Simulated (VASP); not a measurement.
# RePt2 (Fd-3m) in VASP: single point with r2SCAN

Aim: the single point of RePt2 with r2SCAN.

Everything below comes from runs of VASP 6.6.1. Logs are shortened: lines on timing, memory, paths and dates and some standing lists are left out, and cuts for length are marked.

## Step 1: The cell of the first run

The structure is cubic, space group Fd-3m (No. 227). Conventional cell: a = 7.216 Å, b = 7.216 Å, c = 7.216 Å, α = 90.00°, β = 90.00°, γ = 90.00°. Re (site symmetry -43m) has 12 Pt at 2.99 Å and 4 Re at 3.12 Å within 3.9 Å. Within 3.4 Å of Pt (site symmetry -3m) lie 6 Pt at 2.55 Å and 6 Re at 2.99 Å.

## Step 2: Single point, r2SCAN

Input file POSCAR:

```
RePt2
1.0
    0.0000000000      3.6077710551      3.6077710551
    3.6077710551      0.0000000000      3.6077710551
    3.6077710551      3.6077710551      0.0000000000
Re Pt
2 4
Direct
    0.5000000000      0.5000000000      0.5000000000
    0.7500000000      0.7500000000      0.7500000000
    0.1250000000      0.1250000000      0.1250000000
    0.6250000000      0.1250000000      0.1250000000
    0.1250000000      0.1250000000      0.6250000000
    0.1250000000      0.6250000000      0.1250000000
```

Input file INCAR.step1:

```
PREC = Accurate
ENCUT = 520
ISMEAR = 0
SIGMA = 0.1
LREAL = False
LASPH = True
NELM = 100
NBANDS = 36
GGA = PE
ALGO = Normal
EDIFF = 1E-4
LWAVE = True
LCHARG = False
```

Input file INCAR.step2:

```
PREC = Accurate
ENCUT = 520
EDIFF = 1E-6
ISMEAR = 0
SIGMA = 0.1
LREAL = False
LASPH = True
NELM = 100
ALGO = Normal
ISIF = 2
LWAVE = False
LCHARG = False
METAGGA = R2SCAN
LMIXTAU = True
NBANDS = 36
ISTART = 1
```

Input file KPOINTS:

```
regular mesh
0
Gamma
  10 10 10
```

Potentials or basis: VASP PAW PBE potentials, release 64 (Re, Pt).

Launch:

```sh
> cat potpaw_PBE.64/Re/POTCAR potpaw_PBE.64/Pt/POTCAR > POTCAR
> cp INCAR.step1 INCAR
> mpirun -np 1 vasp_std > vasp.out
> cp INCAR.step2 INCAR
> mpirun -np 1 vasp_std > vasp.out
```

OUTCAR:

```text
PREC = Accurate
   ENCUT = 520
   EDIFF = 1E-6
   ISMEAR = 0
   LREAL = False
   LASPH = True
   NELM = 100
   ISIF = 2
   METAGGA = R2SCAN
   ISTART = 1

 ion  position               nearest neighbor table
   1  0.500  0.500  0.500-   3 2.99   5 2.99   6 2.99   3 2.99   4 2.99   5 2.99   4 2.99   6 2.99
                             4 2.99   5 2.99   6 2.99   3 2.99   2 3.12   2 3.12   2 3.12   2 3.12
   2  0.750  0.750  0.750-   4 2.99   5 2.99   6 2.99   4 2.99   6 2.99   3 2.99   4 2.99   5 2.99
                             3 2.99   5 2.99   6 2.99   3 2.99   1 3.12   1 3.12   1 3.12   1 3.12
   3  0.125  0.125  0.125-   4 2.55   5 2.55   6 2.55   5 2.55   6 2.55   4 2.55   1 2.99   2 2.99
                             1 2.99   2 2.99   1 2.99   2 2.99
   4  0.625  0.125  0.125-   3 2.55   5 2.55   6 2.55   3 2.55   5 2.55   6 2.55   2 2.99   1 2.99
                             1 2.99   2 2.99   2 2.99   1 2.99
   5  0.125  0.125  0.625-   3 2.55   3 2.55   4 2.55   6 2.55   6 2.55   4 2.55   1 2.99   2 2.99
                             1 2.99   2 2.99   1 2.99   2 2.99
   6  0.125  0.625  0.125-   3 2.55   5 2.55   3 2.55   4 2.55   5 2.55   4 2.55   2 2.99   1 2.99
                             2 2.99   2 2.99   1 2.99   1 2.99

  LATTYP: Found a face centered cubic cell.
 ALAT       =     7.2155421102

  Lattice vectors:

 A1 = (   0.0000000000,   3.6077710551,   3.6077710551)
 A2 = (   3.6077710551,   0.0000000000,   3.6077710551)
 A3 = (   3.6077710551,   3.6077710551,   0.0000000000)

Analysis of symmetry for initial positions (statically):
=====================================================================
 Subroutine PRICEL returns:
 Original cell was already a primitive cell.

 Routine SETGRP: Setting up the symmetry group for a
 face centered cubic supercell.

 Subroutine GETGRP returns: Found 48 space group operations
 (whereof 24 operations were pure point group operations)
 out of a pool of 48 trial point group operations.

The static configuration has the point symmetry T_d .
 The point group associated with its full space group is O_h .

Analysis of symmetry for dynamics (positions and initial velocities):
=====================================================================
 Subroutine PRICEL returns:
 Original cell was already a primitive cell.

 Routine SETGRP: Setting up the symmetry group for a
 face centered cubic supercell.

 Subroutine GETGRP returns: Found 48 space group operations
 (whereof 24 operations were pure point group operations)
 out of a pool of 48 trial point group operations.

The dynamic configuration has the point symmetry T_d .
 The point group associated with its full space group is O_h .

 Subroutine INISYM returns: Found 48 space group operations
 (whereof 24 operations are pure point group operations),
 and found     1 'primitive' translations

----------------------------------------------------------------------------------------

                                     Primitive cell

  volume of cell :      93.9176

  direct lattice vectors                    reciprocal lattice vectors
     0.000000000  3.607771055  3.607771055    -0.138589725  0.138589725  0.138589725
     3.607771055  0.000000000  3.607771055     0.138589725 -0.138589725  0.138589725
     3.607771055  3.607771055  0.000000000     0.138589725  0.138589725 -0.138589725

  length of vectors
     5.102158756  5.102158756  5.102158756     0.240044446  0.240044446  0.240044446

  position of ions in fractional coordinates (direct lattice)
     0.500000000  0.500000000  0.500000000
     0.750000000  0.750000000  0.750000000
     0.125000000  0.125000000  0.125000000
     0.625000000  0.125000000  0.125000000
     0.125000000  0.125000000  0.625000000
     0.125000000  0.625000000  0.125000000

  ion indices of the primitive-cell ions
   primitive index   ion index
                 1           1
                 2           2
                 3           3
                 4           4
                 5           5
                 6           6

----------------------------------------------------------------------------------------

 KPOINTS: regular mesh

Automatic generation of k-mesh.
 Grid dimensions read from file:
 generate k-points for:   10   10   10

 Generating k-lattice:

  Cartesian coordinates                     Fractional coordinates (reciprocal lattice)
    -0.013858973  0.013858973  0.013858973     0.100000000  0.000000000  0.000000000
     0.013858973 -0.013858973  0.013858973     0.000000000  0.100000000  0.000000000
     0.013858973  0.013858973 -0.013858973     0.000000000  0.000000000  0.100000000

  Length of vectors
     0.024004445  0.024004445  0.024004445

  Shift w.r.t. Gamma in fractional coordinates (k-lattice)
     0.000000000  0.000000000  0.000000000

 Subroutine IBZKPT returns following result:
 ===========================================

 Found     47 irreducible k-points:

 Following reciprocal coordinates:
            Coordinates               Weight
  0.000000  0.000000  0.000000      1.000000
  0.100000  0.000000  0.000000      8.000000
  0.200000  0.000000  0.000000      8.000000
  0.300000  0.000000  0.000000      8.000000
  0.400000  0.000000  0.000000      8.000000
  0.500000  0.000000  0.000000      4.000000
[... 16 lines left out ...]
  0.300000  0.300000  0.000000      6.000000
  0.400000  0.300000  0.000000     24.000000
 [... further k-points ...]
   k-points           NKPTS =     47   k-points in BZ     NKDIM =     47   number of bands    NBANDS=     36
   number of dos      NEDOS =    301   number of ions     NIONS =      6
   total plane-waves  NPLWV =  64000
   dimension x,y,z NGX =    40 NGY =   40 NGZ =   40
   dimension x,y,z NGXF=    80 NGYF=   80 NGZF=   80
   ions per type =               2   4
   NGX,Y,Z   is equivalent  to a cutoff of  13.03, 13.03, 13.03 a.u.
   NGXF,Y,Z  is equivalent  to a cutoff of  26.07, 26.07, 26.07 a.u.
 SYSTEM =  unknown system
   PREC   = accura    normal or accurate (medium, high low for compatibility)
   ISTART =      1    job   : 0-new  1-cont  2-samecut
   ICHARG =      0    charge: 1-file 2-atom 10-const
   ISPIN  =      1    spin polarized calculation?
   LNONCOLLINEAR =      F non collinear calculations
   LSORBIT =      F    spin-orbit coupling
   LASPH  =      T    aspherical Exc in radial PAW
   ENCUT  =  520.0 eV  38.22 Ry    6.18 a.u.   9.49  9.49  9.49*2*pi/ulx,y,z
   NELM   =    100;   NELMIN=  2; NELMDL=  0     # of ELM steps
   EDIFF  = 0.1E-05   stopping-criterion for ELM
   LREAL  =      F    real-space projection
   EDIFFG = 0.1E-04   stopping-criterion for IOM
   NSW    =      0    number of steps for IOM
   IBRION =     -1    ionic relax: 0-MD 1-quasi-New 2-CG
   NFREE  =      0    steps in history (QN), initial steepest desc. (CG)
   ISIF   =      2    stress and relaxation
   ISYM   =      2    0-nonsym 1-usesym 2-fastsym
   POTIM  = 0.5000    time-step for ionic-motion
   TEBEG  =    0.0;   TEEND  =   0.0 temperature during run
   PSTRESS=    0.0 pullay stress
   NELECT =      54.0000    total number of electrons
   NUPDOWN=      -1.0000    fix difference up-down
   EMIN   =  10.00;   EMAX   =-10.00  energy-range for DOS
   EFERMI =   0.00;   METHOD = LEGACY
   ISMEAR =     0;   SIGMA  =   0.10  broadening in eV -4-tet -1-fermi 0-gaus
   EFERMI_NEDOS =   21; number of points for ismear=-14 and -15
   IALGO  =     38    algorithm
   IMIX   =      4    mixing-type and parameters
     AMIX     =   0.40;   BMIX     =  1.00
     AMIX_MAG =   1.60;   BMIX_MAG =  1.00
  volume/ion in A,a.u.               =      15.65       105.63
  Fermi-wavevector in a.u.,A,eV,Ry     =   1.361310  2.572503 25.213849  1.853166
  Thomas-Fermi vector in A             =   2.487897
   LORBIT       =      0    0 simple, 1 ext, 2 COOP (PROOUT), +10 PAW based schemes
   METAGGA = R2SCAN    functional components
   LHFCALC =     F    Hartree Fock is set to
   AEXX    =    0.0000 exact exchange contribution
   IVDW    =     0    specifies the selected vdW correction
   LEPSILON=     F    determine dielectric tensor
   LRPA    =     F    only Hartree local field effects (RPA)
 non-spin polarized calculation
 Gauss-broadening in eV      SIGMA  =   0.10
  energy-cutoff  :      520.00
  volume of cell :       93.92
 maximum number of plane-waves:      2565
 NGX is ok and might be reduce to    40

 number of electron      54.0000002 magnetization

 Free energy of the ion-electron system (eV)
  ---------------------------------------------------
  ext. energy  EPLUGINS =         0.00000000
  ---------------------------------------------------
  free energy    TOTEN  =      -307.15403846 eV

  energy without entropy =     -307.12147829  energy(sigma->0) =     -307.13775838

 E-fermi :   9.9856     XC(G=0): -14.4947

 val. band max:        9.9778341734   @ k =   0.5000   0.3000   0.1000
 cond. band min:       9.9901217478   @ k =   0.3000   0.1000   0.0000
 fundamental gap:      0.0122875745
 Fermi energy:         9.9855760128

 k-point     1 :       0.0000    0.0000    0.0000
  band No.  band energies     occupation
      1      -1.3961      2.00000
      2       0.8188      2.00000
      3       2.0393      2.00000
      4       2.0393      2.00000
      5       2.0393      2.00000
      6       3.5645      2.00000
[... 28 lines left out ...]
     35      14.5825      0.00000
     36      15.1603      0.00000

 k-point     2 :       0.1000    0.0000    0.0000
  band No.  band energies     occupation
      1      -1.2745      2.00000
      2       0.9108      2.00000
      3       2.0779      2.00000
      4       2.1064      2.00000
      5       2.1064      2.00000
      6       3.5884      2.00000
[... 28 lines left out ...]
     35      14.6449      0.00000
     36      15.1943      0.00000
[... 817 lines left out ...]
     35      13.3741      0.00000
     36      14.0595      0.00000

 k-point    24 :       0.4000    0.3000    0.0000
  band No.  band energies     occupation
      1       0.4510      2.00000
      2       2.1056      2.00000
      3       2.2556      2.00000
      4       3.0428      2.00000
      5       3.2006      2.00000
      6       3.3488      2.00000
[... 28 lines left out ...]
     35      13.3260      0.00000
     36      14.6040      0.00000

 [... further k-points ...]

------------------------ aborting loop because EDIFF is reached ----------------------------------------

  FORCE on cell =-STRESS in cart. coord.  units (eV):
  Direction    XX          YY          ZZ          XY          YZ          ZX
  --------------------------------------------------------------------------------------
  -------------------------------------------------------------------------------------
  Total        0.2679913      0.2679913      0.2679913     -0.0000000     -0.0000000     -0.0000000
  in kB        4.5717703      4.5717703      4.5717703     -0.0000000     -0.0000000     -0.0000000
  external PRESSURE =       4.5717703 kB  Pullay stress =       0.0000000 kB

 VOLUME and BASIS-vectors are now :
 -----------------------------------------------------------------------------
  energy-cutoff  :      520.00
  volume of cell :       93.92
      direct lattice vectors                 reciprocal lattice vectors
     0.000000000  3.607771055  3.607771055    -0.138589725  0.138589725  0.138589725
     3.607771055  0.000000000  3.607771055     0.138589725 -0.138589725  0.138589725
     3.607771055  3.607771055  0.000000000     0.138589725  0.138589725 -0.138589725

 POSITION                                       TOTAL-FORCE (eV/Angst)
 -----------------------------------------------------------------------------------
      3.60777      3.60777      3.60777        -0.000000     -0.000000     -0.000000
      5.41166      5.41166      5.41166         0.000000      0.000000      0.000000
      0.90194      0.90194      0.90194        -0.000000     -0.000000      0.000000
      0.90194      2.70583      2.70583        -0.000000     -0.000000      0.000000
      2.70583      2.70583      0.90194        -0.000000     -0.000000      0.000000
      2.70583      0.90194      2.70583        -0.000000     -0.000000      0.000000
 -----------------------------------------------------------------------------------
    total drift:                                0.000000     -0.000000      0.000000

  FREE ENERGIE OF THE ION-ELECTRON SYSTEM (eV)
  ---------------------------------------------------
  free  energy   TOTEN  =      -307.1540384601 eV

  energy  without entropy=     -307.1214782935  energy(sigma->0) =     -307.13775838
```

Run time: 35 min. Hardware: 1 thread of AMD EPYC, shared host; peak memory 0.31 GiB.

Results:

| Property | Result |
| --- | --- |
| Free energy | -307.1540 eV |
| Pressure | 0.5 GPa |
| Band gap on the k mesh | zero (bands 27 and 28 overlap by 0.96 eV) |

Caveat: the PAW data sets were made with another functional, which shifts forces and pressure a little; spin-orbit coupling is left out, which moves the levels of the heavy elements.
